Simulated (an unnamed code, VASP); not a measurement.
MoSe2 in VASP and in the unnamed code

Contents of INCAR:

```
ALGO = Normal ; EDIFF = 1E-6
ENCUT = 500 ; GGA = PE
GGA_COMPAT = F ; ISIF = 2
ISMEAR = 0 ; IVDW = 12
LASPH = T ; LCHARG = F
LREAL = F ; LWAVE = F
NBANDS = 35 ; NELM = 120
PREC = Accurate ; SIGMA = 0.05
```

KPOINTS

```
k-points
0
Gamma
  12 12 2
```

The input POSCAR:

```
MoSe2
1.0
    3.2761977916      0.0000000000      0.0000000000
   -1.6380988958      2.8372705153      0.0000000000
    0.0000000000      0.0000000000     12.7317698969
Mo Se
2 4
Direct
    0.3333333333      0.6666666667      0.2500000000
    0.6666666667      0.3333333333      0.7500000000
    0.3211240583      0.6544573916      0.6184761055
    0.6666666667      0.3333333333      0.1184761055
    0.3333333333      0.6666666667      0.8815238945
    0.6666666667      0.3333333333      0.3815238945
```

Input for the unnamed code:

```yaml
crystal:
  lattice:
    - [3.2761977916, 0.0, 0.0]
    - [-1.6380988958, 2.8372705153, 0.0]
    - [0.0, 0.0, 12.7317698969]
  atoms:
    - { symbol: Mo, position: [0.3333333333, 0.6666666667, 0.25] }
    - { symbol: Mo, position: [0.6666666667, 0.3333333333, 0.75] }
    - { symbol: Se, position: [0.3211240583, 0.6544573916, 0.6184761055] }
    - { symbol: Se, position: [0.6666666667, 0.3333333333, 0.1184761055] }
    - { symbol: Se, position: [0.3333333333, 0.6666666667, 0.8815238945] }
    - { symbol: Se, position: [0.6666666667, 0.3333333333, 0.3815238945] }
basis:
  ecutwfc: 420
kpoints:
  mp_grid: { grid: [12, 12, 2] }
hamiltonian:
  xc: pbe
  dispersion: d3bj
scf:
  occupations: { method: gaussian, width: 0.05 }
output:
  forces: true
  stress: true
  eigenvalues: true
```

Alike in both runs: task single point; functional PBE; dispersion D3(BJ); k mesh 12 × 12 × 2; occupations gaussian, width 0.05 eV; no spin polarisation.

|  | VASP | unnamed code |
| --- | --- | --- |
| version | VASP 6.6.1 | unnamed code |
| potentials or method | VASP PAW PBE potentials, release 64 (Mo_sv, Se) | scalar-relativistic, plane waves, PAW |
| plane-wave cutoff (eV) | 500 | 420 |
| valence electrons in the cell | 52 | 92 |

```tsv
	VASP	unnamed code	unnamed code less VASP
gap on the k mesh at the Fermi level (eV)	0.76	0.76	+0.004
least direct gap on the mesh (eV)	1.46	1.46	0.000
pressure (GPa)	0.3	0.0	-0.29
traceless stress, the component that is largest in VASP (GPa)	-0.58	-0.58	+0.002
rms of the force components (eV/Å)	0.116	0.114	-0.0016
```

Atom by atom the forces differ by 0.017 eV/Å (rms over components). VASP's potentials hold 52 valence electrons a cell and the unnamed code's 92, so a difference there can come from the potentials and not from the codes.

Run times:

- unnamed code: 23 s of wall time on 1 thread of an AMD EPYC 9R45 (Zen 5), started by `dft run input.yaml --threads 1 --pin off --max-ram 2560MiB --backend cpu --events-out ev --progress --plain --runs-dir out`.

Each time is that of a single run on a shared host, so it is rough. A time includes anything else that the run computed. The unnamed code was a development build.
